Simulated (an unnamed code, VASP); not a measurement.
## SnGe5: VASP beside the unnamed code

The input INCAR:

```
SYSTEM = SnGe5
ALGO     = Normal         ! electronic algorithm
EDIFF    = 1E-7           ! SCF threshold, eV
ENCUT    = 520            ! plane-wave cutoff, eV
GGA      = PE             ! functional
ISIF     = 2              ! what is computed and relaxed
ISMEAR   = 0              ! smearing method
LASPH    = .TRUE.         ! aspherical terms in the spheres
LCHARG   = .FALSE.        ! write CHGCAR
LREAL    = .FALSE.        ! projectors in reciprocal space
LWAVE    = .FALSE.        ! write WAVECAR
NBANDS   = 51             ! bands
NELM     = 100            ! most SCF steps
PREC     = Accurate       ! precision mode
SIGMA    = 0.1            ! smearing width, eV
```

The input KPOINTS:

```
k-points
0
G
  4 4 4
  0 0 0
```

The input POSCAR:

```
SnGe5
1.0
    2.0985165200     -6.2955495500      0.0000000000
    2.0985165200      6.2955495500      0.0000000000
    0.0000000000      0.0000000000      4.7116210600
Sn Ge
1 5
Direct
    0.0000000000      0.0000000000      0.0000000000
    0.5000000000      0.5000000000      0.5000000000
    0.3333333300      0.6666666700      0.0000000000
    0.1666666700      0.8333333300      0.5000000000
    0.8333333300      0.1666666700      0.5000000000
    0.6666666700      0.3333333300      0.0000000000
```

Input for the unnamed code:

```yaml
crystal:
  lattice:
    - [2.09851652, -6.29554955, 0.0]
    - [2.09851652, 6.29554955, 0.0]
    - [0.0, 0.0, 4.71162106]
  atoms:
    - { symbol: Sn, position: [0.0, 0.0, 0.0] }
    - { symbol: Ge, position: [0.5, 0.5, 0.5] }
    - { symbol: Ge, position: [0.33333333, 0.66666667, 0.0] }
    - { symbol: Ge, position: [0.16666667, 0.83333333, 0.5] }
    - { symbol: Ge, position: [0.83333333, 0.16666667, 0.5] }
    - { symbol: Ge, position: [0.66666667, 0.33333333, 0.0] }
basis:
  ecutwfc: 420
kpoints:
  mp_grid: { grid: [4, 4, 4] }
hamiltonian:
  xc: pbe
scf:
  occupations: { method: gaussian, width: 0.1 }
  lower_state_search: "off"
output:
  forces: true
  stress: true
  eigenvalues: true
```

Alike in both runs: task single point; functional PBE; k mesh 4 × 4 × 4; occupations gaussian, width 0.1 eV; no spin polarisation.

|  | VASP | unnamed code |
| --- | --- | --- |
| version | VASP 6.6.1 | unnamed code |
| potentials or method | VASP PAW PBE potentials, release 64 (Sn_d, Ge_d) | scalar-relativistic, plane waves, PAW |
| plane-wave cutoff (eV) | 520 | 420 |
| valence electrons in the cell | 84 | 84 |

The unnamed code gave:

| Property | Result |
| --- | --- |
| gap on the k mesh at the Fermi level (eV) | none |
| pressure (GPa) | 1.3 |
| traceless stress, the component that is largest in VASP (GPa) | 1.32 |
| rms of the force components (eV/Å) | 0.176 |

Task: Which values does VASP return?

Result: gap on the k mesh at the Fermi level (eV): none; pressure (GPa): 1.3; traceless stress, the component that is largest in VASP (GPa): 1.32; rms of the force components (eV/Å): 0.177.

Atom by atom the forces differ by 0.000 eV/Å (rms over components). A gap of «none» marks a metal or a gap that the smearing closes.

The k mesh is coarse, so the values compare programs but aren't converged.

Cost of the runs:

- unnamed code: 3.9 s of wall time on 1 thread of an Intel Xeon 6975P-C (Granite Rapids), started by `dft run input.yaml --threads 1 --pin off --max-ram 2560MiB --backend cpu --events-out ev --progress --plain --runs-dir out`.

Each time is that of a single run on a host shared with other jobs, which can slow it. A time includes anything else that the run computed. The unnamed code was a development build.
